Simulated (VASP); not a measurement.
Mo, 1 atom in the cell. Symmetry: Im-3m, No. 229, cubic system. Conventional cell: a = 3.163 Å, b = 3.163 Å, c = 3.163 Å, α = 90.00°, β = 90.00°, γ = 90.00°. Mo (site symmetry m-3m) has 14 Mo at 2.74 to 3.16 Å within 3.6 Å. 

| Quantity | Value |
| --- | --- |
| Program | VASP 6.6.1 |
| Task | relaxation of cell and atoms |
| Functional | PBE |
| Potentials or basis | VASP PAW PBE potentials, release 64 (Mo_sv) |
| Cutoff | 500 eV |
| k mesh | 18 × 18 × 18 |
| Occupations | gaussian, width 0.1 eV |
| Spin | no spin polarisation |
| Dipole correction | no |
| Further INCAR settings | ALGO = Normal; EDIFF = 1e-07; IBRION = 2; EDIFFG = -0.002; NSW = 100; ISIF = 3 |

Potentials or basis: VASP PAW PBE potentials, release 64 (Mo_sv).

Command:

```bash
$ cat potpaw_PBE.64/Mo_sv/POTCAR > POTCAR
$ mpirun -np 1 vasp_std > vasp.out
```

Hardware: 1 thread of Intel Xeon 8481C, on a shared host.

Task: How long does it take, and how much memory?

Result: Run time: 39 s on 1 thread of Intel Xeon 8481C (shared host), peak memory 0.15 GiB. Counts: scf iterations 25, k points 195, ion steps 3.
